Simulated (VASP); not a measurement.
# ZrH (P4_2/mmc) in VASP: a series of runs, part 2 of 2

VASP 6.6.1. Earlier steps stand in the parts before.

### Step 3. Electric field gradients, PBEsol (equal xx and yy strain of +2 %)

Input file INCAR:

```
ALGO = Normal ; EDIFF = 1E-8
ENCUT = 400 ; GGA = PS
GGA_COMPAT = F ; ISIF = 2
ISMEAR = -1 ; LASPH = T
LCHARG = F ; LEFG = T
LREAL = F ; LWAVE = F
NBANDS = 21 ; NELM = 120
PREC = Accurate ; SIGMA = 0.02
```

Input file KPOINTS:

```
k-points
0
Gamma
  9 9 6
```

Input file POSCAR:

```
ZrH
1.0
    3.3076475325      0.0000000000      0.0000000000
    0.0000000000      3.3076475325      0.0000000000
    0.0000000000      0.0000000000      4.9480000000
Zr H
2 2
Direct
    0.0000000000      0.5000000000      0.0000000000
    0.5000000000      0.0000000000      0.5000000000
    0.0000000000      0.0000000000      0.7500000000
    0.0000000000      0.0000000000      0.2500000000
```

Potentials or basis: VASP PAW PBE potentials, release 64 (Zr_sv, H).

Command:

```bash
> cat potpaw_PBE.64/Zr_sv/POTCAR potpaw_PBE.64/H/POTCAR > POTCAR
> mpirun -np 1 vasp_std > vasp.out
```

OUTCAR:

```text
EDIFF = 1E-8
   ENCUT = 400
   GGA = PS
   ISIF = 2
   ISMEAR = -1
   LASPH = T
   LREAL = F
   NELM = 120
   PREC = Accurate

 ion  position               nearest neighbor table
   1  0.000  0.500  0.000-   3 2.07   4 2.07   3 2.07   4 2.07   2 3.40   2 3.40   2 3.40   2 3.40
                             2 3.40   2 3.40   2 3.40   2 3.40
   2  0.500  0.000  0.500-   3 2.07   4 2.07   3 2.07   4 2.07   1 3.40   1 3.40   1 3.40   1 3.40
                             1 3.40   1 3.40   1 3.40   1 3.40
   3  0.000  0.000  0.750-   1 2.07   2 2.07   1 2.07   2 2.07
   4  0.000  0.000  0.250-   1 2.07   2 2.07   1 2.07   2 2.07

  LATTYP: Found a simple tetragonal cell.
 ALAT       =     3.3076475325
 C/A-ratio  =     1.4959272266

  Lattice vectors:

 A1 = (   3.3076475325,   0.0000000000,   0.0000000000)
 A2 = (   0.0000000000,   3.3076475325,   0.0000000000)
 A3 = (   0.0000000000,   0.0000000000,   4.9480000000)

Analysis of symmetry for initial positions (statically):
=====================================================================
 Subroutine PRICEL returns:
 Original cell was already a primitive cell.

 Routine SETGRP: Setting up the symmetry group for a
 simple tetragonal supercell.
[... 781 lines left out ...]
      0.00000      0.00000      3.71100         0.000000     -0.000000      0.000000
      0.00000      0.00000      1.23700         0.000000      0.000000      0.000000
 -----------------------------------------------------------------------------------
    total drift:                                0.000000      0.000000     -0.000000

  FREE ENERGIE OF THE ION-ELECTRON SYSTEM (eV)
  ---------------------------------------------------
  free  energy   TOTEN  =       -26.5673646912 eV

  energy  without entropy=      -26.5646082317  energy(sigma->0) =      -26.56598646

 Electric field gradients (V/A^2)
---------------------------------------------------------------------
 ion       V_xx      V_yy      V_zz      V_xy      V_xz      V_yz
---------------------------------------------------------------------
   1      67.671   -35.622   -32.050     0.000    -0.000     0.000
   2     -35.622    67.671   -32.050     0.000     0.000    -0.000
   3      -0.305    -0.305     0.609    -0.000    -0.000    -0.000
   4      -0.305    -0.305     0.609    -0.000     0.000    -0.000
---------------------------------------------------------------------

 Electric field gradients after diagonalization (V/A^2)
 (convention: |V_zz| > |V_xx| > |V_yy|)
----------------------------------------------------------------------
 ion       V_xx      V_yy      V_zz     asymmetry (V_yy - V_xx)/ V_zz
----------------------------------------------------------------------
   1     -35.622   -32.050    67.671       0.053
   2     -35.622   -32.050    67.671       0.053
   3      -0.305    -0.305     0.609       0.000
   4      -0.305    -0.305     0.609       0.000
----------------------------------------------------------------------

           NMR quadrupolar parameters

 Cq : quadrupolar parameter    Cq=e*Q*V_zz/h
 eta: asymmetry parameters     (V_yy - V_xx)/ V_zz
 Q  : nuclear electric quadrupole moment in mb (millibarn)
----------------------------------------------------------------------
 ion       Cq(MHz)       eta       Q (mb)
----------------------------------------------------------------------
   1       0.164       0.053       1.000
   2       0.164       0.053       1.000
   3       0.001       0.000       1.000
   4       0.001       0.000       1.000
----------------------------------------------------------------------
```

OSZICAR:

```text
N       E                     dE             d eps       ncg     rms          rms(c)
DAV:   1     0.175380350254E+03    0.17538E+03   -0.12206E+04  2544   0.999E+02
DAV:   2    -0.136654360084E+02   -0.18905E+03   -0.18493E+03  2897   0.315E+02
DAV:   3    -0.284137699872E+02   -0.14748E+02   -0.14620E+02  4752   0.599E+01
DAV:   4    -0.286879329718E+02   -0.27416E+00   -0.27372E+00  3090   0.929E+00
DAV:   5    -0.286939884740E+02   -0.60555E-02   -0.60549E-02  3840   0.996E-01    0.187E+01
DAV:   6    -0.268826920908E+02    0.18113E+01   -0.26373E+00  2917   0.103E+01    0.697E+00
DAV:   7    -0.265596140793E+02    0.32308E+00   -0.13945E+00  3572   0.645E+00    0.116E+00
DAV:   8    -0.265673589970E+02   -0.77449E-02   -0.12587E-01  3299   0.201E+00    0.577E-01
DAV:   9    -0.265676177899E+02   -0.25879E-03   -0.72543E-03  3302   0.610E-01    0.110E-01
DAV:  10    -0.265673697330E+02    0.24806E-03   -0.41268E-04  3095   0.102E-01    0.476E-02
DAV:  11    -0.265673656339E+02    0.40991E-05   -0.40311E-05  3220   0.479E-02    0.531E-03
DAV:  12    -0.265673652180E+02    0.41598E-06   -0.26114E-06  3749   0.933E-03    0.220E-03
DAV:  13    -0.265673648022E+02    0.41577E-06   -0.18475E-07  3271   0.223E-03    0.198E-03
DAV:  14    -0.265673647001E+02    0.10210E-06   -0.35385E-08  2453   0.154E-03    0.306E-04
DAV:  15    -0.265673646912E+02    0.89290E-08   -0.22812E-09  1760   0.411E-04
   1 F= -.26567365E+02 E0= -.26565986E+02  d E =-.275646E-02
```

stdout:

```text
POSCAR found type information on POSCAR ZrH
 POSCAR found :  2 types and       4 ions
 scaLAPACK will be used
 -----------------------------------------------------------------------------
|                                                                             |
|                                                                             |
|     You enforced a specific xc type in the INCAR file but a different       |
|     I HOPE YOU KNOW WHAT YOU ARE DOING!                                     |
|                                                                             |
 -----------------------------------------------------------------------------

 LDA part: xc-table for (Slater+PW92), standard interpolation
 POSCAR, INCAR and KPOINTS ok, starting setup
 FFT: planning ... GRIDC
 FFT: planning ... GRID_SOFT
 FFT: planning ... GRID
 WAVECAR not read
 entering main loop
ion   1

ion   2

ion   3

ion   4
```

It took 34 s on 1 thread of Intel Xeon 8259CL, shared host; peak memory 0.17 GiB.

Results:

* Free energy: -26.5674 eV
* Pressure: -6.9 GPa
* Band gap on the k mesh: zero (bands 13 and 14 overlap by 1.02 eV)
* Largest electric field gradient by atom: Zr +67.7; H +0.6 V/Å²

Levels at points of the mesh, in eV from the Fermi level:
| k point | band 10 | band 11 | band 12 | band 13 | band 14 | band 15 | band 16 | band 17 |
| --- | --- | --- | --- | --- | --- | --- | --- | --- |
| (0.00, 0.00, 0.00) | -3.41 | -2.90 | -2.83 | 0.13 | 0.56 | 0.56 | 2.34 | 3.05 |
| (0.00, 0.00, 0.50) | -6.63 | -1.65 | -1.65 | 0.14 | 0.14 | 1.60 | 1.60 | 2.20 |

Electric field gradients, principal values (V/Å²):
| atom | least | middle | greatest (by size) |
| --- | --- | --- | --- |
| 1 Zr | -32.050 | -35.622 | 67.671 |
| 2 Zr | -32.050 | -35.622 | 67.671 |
| 3 H | -0.305 | -0.305 | 0.609 |
| 4 H | -0.305 | -0.305 | 0.609 |

Caveat: the cell differs from its parent crystal (equal xx and yy strain of +2 %); the cell stands under tension; without QUAD_EFG the Cq values of the log hold for a quadrupole moment of 1 mb, not for the nuclei; the PAW data sets were made with another functional, which shifts forces and pressure a little.
